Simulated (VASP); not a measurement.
# SnO (Pmn2_1) in VASP: notebook

Runs on SnO. Level: PBEsol+D3(BJ). Tasks: single point.

All numbers are computed with VASP 6.6.1; they aren't measurements. Logs are shortened: lines on timing, memory, paths and dates and some standing lists are left out, and cuts for length are marked.

### Step 1. The cell of the first run

The structure is orthorhombic, space group Pmn2_1 (No. 31). Conventional cell: a = 3.290 Å, b = 5.556 Å, c = 3.558 Å, α = 90.00°, β = 90.00°, γ = 90.00°. Within 2.8 Å of Sn (site symmetry m) lie 3 O at 2.13 to 2.16 Å. Within 2.8 Å of O (site symmetry m) lie 3 Sn at 2.13 to 2.16 Å and 4 O at 2.80 Å.

### Step 2. Single point, PBEsol+D3(BJ) (16.26 Å³/atom)

Input file INCAR:

```
PREC = Accurate
ENCUT = 1340
EDIFF = 1E-6
ISMEAR = 0
SIGMA = 0.02
LREAL = F
LASPH = T
NELM = 120
ALGO = Normal
ISIF = 2
LWAVE = F
LCHARG = F
GGA = PS
IVDW = 12
NBANDS = 28
GGA_COMPAT = F
```

Input file KPOINTS:

```
Automatic mesh
0
Gamma
  8 6 8
```

Input file POSCAR:

```
SnO
1.0
    3.2899062640      0.0000000000      0.0000000000
    0.0000000000      5.5555125207      0.0000000000
    0.0000000000      0.0000000000      3.5582518757
Sn O
2 2
Direct
    0.0000000000      0.2455838965      0.5476894370
    0.5000000000      0.7544161035      0.0476894370
    0.0000000000      0.8745722349      0.7023115630
    0.5000000000      0.1254277651      0.2023115630
```

Potentials or basis: VASP PAW PBE potentials, release 64 (Sn_d, O_h).

Started as:

```
$ cat potpaw_PBE.64/Sn_d/POTCAR potpaw_PBE.64/O_h/POTCAR > POTCAR
$ mpirun -np 1 vasp_std > vasp.out
```

OUTCAR:

```text
PREC = Accurate
   ENCUT = 1340
   EDIFF = 1E-6
   ISMEAR = 0
   LREAL = F
   LASPH = T
   NELM = 120
   ISIF = 2
   GGA = PS
   IVDW = 12
 IVDW          = 12

 ion  position               nearest neighbor table
   1  0.000  0.246  0.548-   3 2.13   4 2.16   4 2.16   2 3.65   2 3.65   2 3.65   2 3.65   2 3.72
                             2 3.72   2 3.72   2 3.72
   2  0.500  0.754  0.048-   4 2.13   3 2.16   3 2.16   1 3.65   1 3.65   1 3.65   1 3.65   1 3.72
                             1 3.72   1 3.72   1 3.72
   3  0.000  0.875  0.702-   1 2.13   2 2.16   2 2.16
   4  0.500  0.125  0.202-   2 2.13   1 2.16   1 2.16

  LATTYP: Found a simple orthorhombic cell.
 ALAT       =     3.2899062640
 B/A-ratio  =     1.0815663396
 C/A-ratio  =     1.6886537411

  Lattice vectors:

 A1 = (  -3.2899062640,   0.0000000000,   0.0000000000)
 A2 = (   0.0000000000,   0.0000000000,   3.5582518757)
 A3 = (   0.0000000000,   5.5555125207,   0.0000000000)

Analysis of symmetry for initial positions (statically):
=====================================================================
 Subroutine PRICEL returns:
 Original cell was already a primitive cell.

 Routine SETGRP: Setting up the symmetry group for a
 simple orthorhombic supercell.

 Subroutine GETGRP returns: Found  4 space group operations
 (whereof  2 operations were pure point group operations)
 out of a pool of  8 trial point group operations.

The static configuration has the point symmetry C_1h.
 The point group associated with its full space group is C_2v.

Analysis of symmetry for dynamics (positions and initial velocities):
=====================================================================
 Subroutine PRICEL returns:
 Original cell was already a primitive cell.

 Routine SETGRP: Setting up the symmetry group for a
 simple orthorhombic supercell.

 Subroutine GETGRP returns: Found  4 space group operations
 (whereof  2 operations were pure point group operations)
 out of a pool of  8 trial point group operations.

The dynamic configuration has the point symmetry C_1h.
 The point group associated with its full space group is C_2v.

 Subroutine INISYM returns: Found  4 space group operations
 (whereof  2 operations are pure point group operations),
 and found     1 'primitive' translations

----------------------------------------------------------------------------------------

                                     Primitive cell

  volume of cell :      65.0346

  direct lattice vectors                    reciprocal lattice vectors
     3.289906264  0.000000000  0.000000000     0.303960028  0.000000000  0.000000000
     0.000000000  5.555512521  0.000000000     0.000000000  0.180001394  0.000000000
     0.000000000  0.000000000  3.558251876     0.000000000  0.000000000  0.281036878

  length of vectors
     3.289906264  5.555512521  3.558251876     0.303960028  0.180001394  0.281036878

  position of ions in fractional coordinates (direct lattice)
     0.000000000  0.245583897  0.547689437
     0.500000000  0.754416103  0.047689437
     0.000000000  0.874572235  0.702311563
     0.500000000  0.125427765  0.202311563

  ion indices of the primitive-cell ions
   primitive index   ion index
                 1           1
                 2           2
                 3           3
                 4           4

----------------------------------------------------------------------------------------

 KPOINTS: Automatic mesh

Automatic generation of k-mesh.
 Grid dimensions read from file:
 generate k-points for:    8    6    8

 Generating k-lattice:

  Cartesian coordinates                     Fractional coordinates (reciprocal lattice)
     0.037995003  0.000000000  0.000000000     0.125000000  0.000000000  0.000000000
     0.000000000  0.030000232  0.000000000     0.000000000  0.166666667  0.000000000
     0.000000000  0.000000000  0.035129610     0.000000000  0.000000000  0.125000000

  Length of vectors
     0.037995003  0.030000232  0.035129610

  Shift w.r.t. Gamma in fractional coordinates (k-lattice)
     0.000000000  0.000000000  0.000000000

 Subroutine IBZKPT returns following result:
 ===========================================

 Found    100 irreducible k-points:

 Following reciprocal coordinates:
            Coordinates               Weight
  0.000000  0.000000  0.000000      1.000000
  0.125000  0.000000  0.000000      2.000000
  0.250000  0.000000  0.000000      2.000000
  0.375000  0.000000  0.000000      2.000000
  0.500000  0.000000  0.000000      1.000000
  0.000000  0.166667  0.000000      2.000000
[... 16 lines left out ...]
  0.250000  0.000000  0.125000      4.000000
  0.375000  0.000000  0.125000      4.000000
 [... further k-points ...]
   k-points           NKPTS =    100   k-points in BZ     NKDIM =    100   number of bands    NBANDS=     28
   number of dos      NEDOS =    301   number of ions     NIONS =      4
   total plane-waves  NPLWV = 117600
   dimension x,y,z NGX =    40 NGY =   70 NGZ =   42
   dimension x,y,z NGXF=    80 NGYF=  140 NGZF=   84
   ions per type =               2   2
   NGX,Y,Z   is equivalent  to a cutoff of  20.21, 20.95, 19.62 a.u.
   NGXF,Y,Z  is equivalent  to a cutoff of  40.43, 41.89, 39.25 a.u.
 SYSTEM =  unknown system
   PREC   = accura    normal or accurate (medium, high low for compatibility)
   ISTART =      0    job   : 0-new  1-cont  2-samecut
   ICHARG =      2    charge: 1-file 2-atom 10-const
   ISPIN  =      1    spin polarized calculation?
   LNONCOLLINEAR =      F non collinear calculations
   LSORBIT =      F    spin-orbit coupling
   LASPH  =      T    aspherical Exc in radial PAW
   ENCUT  = 1340.0 eV  98.49 Ry    9.92 a.u.   9.82 16.58 10.62*2*pi/ulx,y,z
   NELM   =    120;   NELMIN=  2; NELMDL= -5     # of ELM steps
   EDIFF  = 0.1E-05   stopping-criterion for ELM
   LREAL  =      F    real-space projection
   EDIFFG = 0.1E-04   stopping-criterion for IOM
   NSW    =      0    number of steps for IOM
   IBRION =     -1    ionic relax: 0-MD 1-quasi-New 2-CG
   NFREE  =      0    steps in history (QN), initial steepest desc. (CG)
   ISIF   =      2    stress and relaxation
   ISYM   =      2    0-nonsym 1-usesym 2-fastsym
   POTIM  = 0.5000    time-step for ionic-motion
   TEBEG  =    0.0;   TEEND  =   0.0 temperature during run
   PSTRESS=    0.0 pullay stress
   NELECT =      40.0000    total number of electrons
   NUPDOWN=      -1.0000    fix difference up-down
   EMIN   =  10.00;   EMAX   =-10.00  energy-range for DOS
   EFERMI =   0.00;   METHOD = LEGACY
   ISMEAR =     0;   SIGMA  =   0.02  broadening in eV -4-tet -1-fermi 0-gaus
   EFERMI_NEDOS =   21; number of points for ismear=-14 and -15
   IALGO  =     38    algorithm
   IMIX   =      4    mixing-type and parameters
     AMIX     =   0.40;   BMIX     =  1.00
     AMIX_MAG =   1.60;   BMIX_MAG =  1.00
  volume/ion in A,a.u.               =      16.26       109.72
  Fermi-wavevector in a.u.,A,eV,Ry     =   1.392238  2.630948 26.372523  1.938326
  Thomas-Fermi vector in A             =   2.516000
   LORBIT       =      0    0 simple, 1 ext, 2 COOP (PROOUT), +10 PAW based schemes
   GGA     = PS    functional components
   LHFCALC =     F    Hartree Fock is set to
   AEXX    =    0.0000 exact exchange contribution
   IVDW    =    12    specifies the selected vdW correction
   LEPSILON=     F    determine dielectric tensor
   LRPA    =     F    only Hartree local field effects (RPA)
 non-spin polarized calculation
 Gauss-broadening in eV      SIGMA  =   0.02
  energy-cutoff  :     1340.00
  volume of cell :       65.03
 maximum number of plane-waves:      7271
 NGX is ok and might be reduce to    40

 number of electron      39.9999999 magnetization

 Free energy of the ion-electron system (eV)
  ---------------------------------------------------
  ext. energy  EPLUGINS =         0.00000000
  ---------------------------------------------------
  free energy    TOTEN  =       -23.77915351 eV

  energy without entropy =      -23.77915351  energy(sigma->0) =      -23.77915351

 E-fermi :   7.5615     XC(G=0): -10.9665

 val. band max:        7.4551107131   @ k =   0.0000   0.0000   0.0000
 cond. band min:       8.3829693436   @ k =   0.3750   0.5000   0.0000
 fundamental gap:      0.9278586306
 Fermi energy:         7.5615383159

 k-point     1 :       0.0000    0.0000    0.0000
  band No.  band energies     occupation
      1     -13.9280      2.00000
      2     -13.5844      2.00000
      3     -13.5453      2.00000
      4     -13.4314      2.00000
      5     -13.4238      2.00000
      6     -13.4017      2.00000
[... 20 lines left out ...]
     27      16.6224      0.00000
     28      17.4945      0.00000

 k-point     2 :       0.1250    0.0000    0.0000
  band No.  band energies     occupation
      1     -13.9161      2.00000
      2     -13.5718      2.00000
      3     -13.5327      2.00000
      4     -13.4805      2.00000
      5     -13.4190      2.00000
      6     -13.4135      2.00000
[... 20 lines left out ...]
     27      16.8264      0.00000
     28      17.6113      0.00000

 k-point     3 :       0.2500    0.0000    0.0000
  band No.  band energies     occupation
      1     -13.8979      2.00000
      2     -13.6609      2.00000
      3     -13.4987      2.00000
      4     -13.4720      2.00000
      5     -13.4340      2.00000
      6     -13.4222      2.00000
[... 20 lines left out ...]
     27      16.9567      0.00000
     28      17.5945      0.00000

 k-point     4 :       0.3750    0.0000    0.0000
  band No.  band energies     occupation
      1     -13.8882      2.00000
      2     -13.7862      2.00000
      3     -13.4645      2.00000
      4     -13.4450      2.00000
      5     -13.4412      2.00000
      6     -13.4250      2.00000
[... 578 lines left out ...]
     27      16.7880      0.00000
     28      18.7701      0.00000

 k-point    23 :       0.2500    0.0000    0.1250
  band No.  band energies     occupation
      1     -13.9005      2.00000
      2     -13.6916      2.00000
      3     -13.4852      2.00000
      4     -13.4657      2.00000
      5     -13.4385      2.00000
      6     -13.4214      2.00000
[... 20 lines left out ...]
     27      16.8469      0.00000
     28      18.7573      0.00000

 k-point    24 :       0.3750    0.0000    0.1250
  band No.  band energies     occupation
      1     -13.9015      2.00000
      2     -13.8121      2.00000
      3     -13.4511      2.00000
      4     -13.4457      2.00000
      5     -13.4375      2.00000
      6     -13.4270      2.00000
[... 20 lines left out ...]
     27      17.3960      0.00000
     28      18.8983      0.00000

 [... further k-points ...]

------------------------ aborting loop because EDIFF is reached ----------------------------------------

 Edisp (eV)   -0.92949

 E8    (eV) :    -0.6147

  FORCE on cell =-STRESS in cart. coord.  units (eV):
  Direction    XX          YY          ZZ          XY          YZ          ZX
  --------------------------------------------------------------------------------------
  -------------------------------------------------------------------------------------
  Total       0.50350     0.56210     0.44313     0.00000     0.00000     0.00000
  in kB      12.40409    13.84782    10.91689     0.00000     0.00000     0.00000
  external pressure =       12.39 kB  Pullay stress =        0.00 kB

 VOLUME and BASIS-vectors are now :
 -----------------------------------------------------------------------------
  energy-cutoff  :     1340.00
  volume of cell :       65.03
      direct lattice vectors                 reciprocal lattice vectors
     3.289906264  0.000000000  0.000000000     0.303960028  0.000000000  0.000000000
     0.000000000  5.555512521  0.000000000     0.000000000  0.180001394  0.000000000
     0.000000000  0.000000000  3.558251876     0.000000000  0.000000000  0.281036878

 POSITION                                       TOTAL-FORCE (eV/Angst)
 -----------------------------------------------------------------------------------
      0.00000      1.36434      1.94882         0.000000      0.072755      0.026029
      1.64495      4.19117      0.16969         0.000000     -0.072755      0.026029
      0.00000      4.85870      2.49900         0.000000     -0.004760     -0.026029
      1.64495      0.69682      0.71988         0.000000      0.004760     -0.026029
 -----------------------------------------------------------------------------------
    total drift:                               -0.000000     -0.000000     -0.000072

  FREE ENERGIE OF THE ION-ELECTRON SYSTEM (eV)
  ---------------------------------------------------
  free  energy   TOTEN  =       -24.7086441962 eV

  energy  without entropy=      -24.7086441962  energy(sigma->0) =      -24.70864420
```

Wall time 5.7 min (1 thread of Intel Xeon 6975P-C (Granite Rapids), shared host); peak memory 0.77 GiB.

What came out:

```
Free energy                : -24.7086 eV
Pressure                   : 1.2 GPa
Largest force              : 0.077 eV/Å
Band gap on the k mesh     : 0.93 eV (least direct gap 1.58 eV)
Dispersion energy per atom : -0.232 eV
```

Forces in eV/Å, atoms in the order of the input:
```
Sn   0.000  0.073  0.026
Sn   0.000 -0.073  0.026
O    0.000 -0.005 -0.026
O    0.000  0.005 -0.026
```

Levels at points of the mesh, in eV from the valence-band top:
| k point | band 18 | band 19 | band 20 | band 21 | band 22 | band 23 |
| --- | --- | --- | --- | --- | --- | --- |
| (0.00, 0.00, 0.00) | -2.92 | -2.57 | 0.00 | 3.22 | 4.00 | 6.66 |
| (0.50, 0.00, 0.00) | -3.10 | -1.40 | -1.40 | 2.38 | 2.38 | 6.00 |
| (0.00, 0.50, 0.00) | -2.98 | -2.32 | -1.88 | 3.16 | 4.97 | 5.45 |
| (0.50, 0.50, 0.00) | -3.03 | -1.54 | -1.54 | 2.06 | 2.06 | 6.32 |
| (0.00, 0.00, 0.50) | -3.44 | -1.42 | -1.42 | 2.27 | 2.27 | 5.94 |
| (0.50, 0.00, 0.50) | -4.14 | -1.77 | -1.77 | 1.90 | 1.90 | 4.76 |
| (0.00, 0.50, 0.50) | -3.43 | -1.73 | -1.73 | 2.00 | 2.00 | 6.00 |
| (0.50, 0.50, 0.50) | -4.49 | -0.72 | -0.72 | 2.04 | 2.04 | 4.21 |

Caveat: the PAW data sets were made with another functional, which shifts forces and pressure a little; spin-orbit coupling is left out, which moves the levels of the heavy elements. A k mesh can miss the band edges.

### Step 3. Single point, PBEsol+D3(BJ)

This run uses another cell than the first one, of 20.09 Å³/atom.

Input file INCAR:

```
ALGO = Normal
EDIFF = 1E-6
ENCUT = 1340
GGA = PS
GGA_COMPAT = False
ISIF = 2
ISMEAR = 0
IVDW = 12
LASPH = True
LCHARG = False
LREAL = False
LWAVE = False
NBANDS = 28
NELM = 120
PREC = Accurate
SIGMA = 0.02
```

Input file KPOINTS:

```
k-points
0
Gamma
  8 6 6
```

Input file POSCAR:

```
SnO
1.0
    3.3550050000      0.0000000000      0.0000000000
    0.0000000000      5.6741040000      0.0000000000
    0.0000000000      0.0000000000      4.2219700000
Sn O
2 2
Direct
    0.0000000000      0.2319090000      0.5131440000
    0.5000000000      0.7680910000      0.0131440000
    0.0000000000      0.8912500000      0.7368570000
    0.5000000000      0.1087500000      0.2368570000
```

Potentials or basis: VASP PAW PBE potentials, release 64 (Sn_d, O_h).

Started as:

```
$ cat potpaw_PBE.64/Sn_d/POTCAR potpaw_PBE.64/O_h/POTCAR > POTCAR
$ mpirun -np 1 vasp_std > vasp.out
```

Wall time 10 min (1 thread of Intel Xeon Platinum 8488C (Sapphire Rapids), shared host); peak memory 0.8 GiB.

Results (log left out):

```
Free energy                : -24.5615 eV
Pressure                   : -4.4 GPa
Largest force              : 0.352 eV/Å
Band gap on the k mesh     : 1.33 eV (least direct gap 1.97 eV)
Dispersion energy per atom : -0.187 eV
```

Forces in eV/Å, atoms in the order of the input:
```
Sn   0.000 -0.337 -0.101
Sn   0.000  0.337 -0.101
O    0.000  0.120  0.101
O    0.000 -0.120  0.101
```

Stress tensor (GPa, compression positive):
```
-5.13  0.00  0.00
 0.00 -4.14  0.00
 0.00  0.00 -4.05
```

Levels at points of the mesh, in eV from the valence-band top:
| k point | band 16 | band 17 | band 18 | band 19 | band 20 | band 21 | band 22 | band 23 | band 24 | band 25 |
| --- | --- | --- | --- | --- | --- | --- | --- | --- | --- | --- |
| (0.00, 0.00, 0.00) | -3.83 | -3.50 | -2.64 | -2.05 | 0.00 | 2.61 | 3.11 | 5.82 | 5.86 | 8.00 |
| (0.50, 0.00, 0.00) | -4.48 | -2.58 | -2.58 | -1.25 | -1.25 | 2.53 | 2.53 | 5.49 | 5.49 | 6.52 |
| (0.00, 0.50, 0.00) | -4.07 | -3.80 | -2.66 | -1.59 | -1.38 | 3.27 | 3.86 | 4.80 | 4.97 | 6.86 |
| (0.50, 0.50, 0.00) | -4.33 | -2.66 | -2.66 | -0.91 | -0.91 | 1.84 | 1.84 | 6.23 | 6.23 | 7.08 |
| (0.00, 0.00, 0.50) | -3.43 | -3.20 | -3.20 | -1.66 | -1.66 | 2.61 | 2.61 | 5.17 | 5.17 | 7.92 |
| (0.50, 0.00, 0.50) | -4.08 | -3.16 | -3.16 | -1.08 | -1.08 | 2.06 | 2.06 | 4.56 | 4.56 | 6.82 |
| (0.00, 0.50, 0.50) | -3.19 | -2.93 | -2.93 | -1.51 | -1.51 | 1.87 | 1.87 | 5.92 | 5.92 | 7.80 |
| (0.50, 0.50, 0.50) | -4.22 | -3.43 | -3.43 | -0.43 | -0.43 | 2.38 | 2.38 | 4.10 | 4.10 | 6.05 |

Caveat: the cell stands under tension; the PAW data sets were made with another functional, which shifts forces and pressure a little; spin-orbit coupling is left out, which moves the levels of the heavy elements. A k mesh can miss the band edges.
